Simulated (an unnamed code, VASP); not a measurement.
AgBr in VASP and in the unnamed code

INCAR

```
  PREC = Accurate
  ENCUT = 500
  EDIFF = 1E-6
  ISMEAR = 0
  SIGMA = 0.01
  LREAL = F
  LASPH = T
  NELM = 120
  ALGO = Normal
  ISIF = 2
  LWAVE = F
  LCHARG = F
  GGA = CA
  NBANDS = 16
  GGA_COMPAT = F
```

Contents of KPOINTS:

```
regular mesh
0
Gamma
  8 8 8
```

The input POSCAR:

```
AgBr
1.0
    0.0000000000      2.8927339603      2.8927339603
    2.8927339603      0.0000000000      2.8927339603
    2.8927339603      2.8927339603      0.0000000000
Ag Br
1 1
Direct
    0.0000000000      0.0000000000      0.0000000000
    0.5000000000      0.5000000000      0.5000000000
```

Input for the unnamed code:

```yaml
crystal:
  lattice:
    - [0.0, 2.8927339603, 2.8927339603]
    - [2.8927339603, 0.0, 2.8927339603]
    - [2.8927339603, 2.8927339603, 0.0]
  atoms:
    - { symbol: Ag, position: [0.0, 0.0, 0.0] }
    - { symbol: Br, position: [0.5, 0.5, 0.5] }
kpoints:
  mp_grid: { grid: [8, 8, 8] }
  band_path:
    path:
      - [0.0, 0.0, 0.0]
      - [0.5, 0.0, 0.5]
      - [0.625, 0.25, 0.625]
      - [0.375, 0.375, 0.75]
      - [0.5, 0.5, 0.5]
      - [0.5, 0.25, 0.75]
      - [0.0, 0.0, 0.5]
    npoints: 1
hamiltonian:
  xc: lda
scf:
  occupations: { method: fixed }
  n_extra_bands: 4
output:
  forces: true
  stress: true
  eigenvalues: true
```

Alike in both runs: task single point; functional LDA; k mesh 8 × 8 × 8; no spin polarisation.

```csv
,VASP,unnamed code
version,VASP 6.6.1,unnamed code
potentials or method,"VASP PAW LDA potentials, release 64 (Ag, Br)","plane waves, PAW"
plane-wave cutoff (eV),500,420
occupations,"gaussian, width 0.01 eV",fixed
valence electrons in the cell,18,26
```

VASP gave:

| Item | Value |
| --- | --- |
| gap on the k mesh at the Fermi level (eV) | 0.41 |
| pressure (GPa) | -5.0 |

Which values does the unnamed code return?

gap on the k mesh at the Fermi level (eV): 0.38; pressure (GPa): -5.1.

LDA's correlation is that of Perdew and Zunger in VASP and of Perdew and Wang (1992) in the unnamed code. VASP's potentials hold 18 valence electrons a cell and the unnamed code's 26, so a difference there can come from the potentials and not from the codes.

Time and hardware:

- unnamed code: 0.31 s of wall time on 4 threads of an AMD EPYC 9R45 (Zen 5), started by `dft run input.yaml --threads 4 --pin off --max-ram 7372MiB --backend cpu --events-out ev --progress --plain --runs-dir out`.

Each run was timed once on a host shared with other jobs, which can slow it. A run may also have computed things that aren't shown. The unnamed code was a development build.
